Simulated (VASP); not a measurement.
Here is a VASP 6.6.1 calculation.

INCAR

```
  PREC = Accurate
  ENCUT = 520
  EDIFF = 1E-7
  ISMEAR = -1
  SIGMA = 0.1
  LREAL = F
  LASPH = T
  NELM = 100
  ALGO = Normal
  ISIF = 2
  LWAVE = F
  LCHARG = F
  GGA = B5
  ALDAX = 1.0
  AGGAX = 1.0
  AGGAC = 1.0
  ALDAC = 0.0
  NBANDS = 32
```

The input KPOINTS:

```
regular mesh
0
Gamma
  13 13 4
```

The input POSCAR:

```
Zr
1.0
    3.2944846245      0.0000000000      0.0000000000
   -1.6472423123      2.8531073772      0.0000000000
    0.0000000000      0.0000000000     10.7112744826
Zr
4
Direct
    0.0000000000      1.0000000000      0.0000000000
    0.0000000000      1.0000000000      0.5000000000
    0.3333333333      0.6666666667      0.2500000000
    0.6666666667      0.3333333333      0.7500000000
```

Potentials or basis: VASP PAW PBE potentials, release 64 (Zr_sv).

Run with:

```bash
$ cat potpaw_PBE.64/Zr_sv/POTCAR > POTCAR
$ mpirun -np 1 vasp_std > vasp.out
```

Task: Estimate the band gap on the k mesh.

Result: Zero (bands 24 and 25 overlap by 1.24 eV).

Task: Estimate the pressure.

Result: -3.0 GPa.

Stress tensor (GPa, compression positive):
```
-2.88  0.00  0.00
 0.00 -2.88  0.00
 0.00  0.00 -3.15
```

Caveat: the PAW data sets were made with another functional, which shifts forces and pressure a little.

Run time: a run of the BLYP single point behind this (4 atoms in its input) took 1.7 min on one MPI rank of Intel Xeon 6975P-C (Granite Rapids). The host was shared with other jobs.
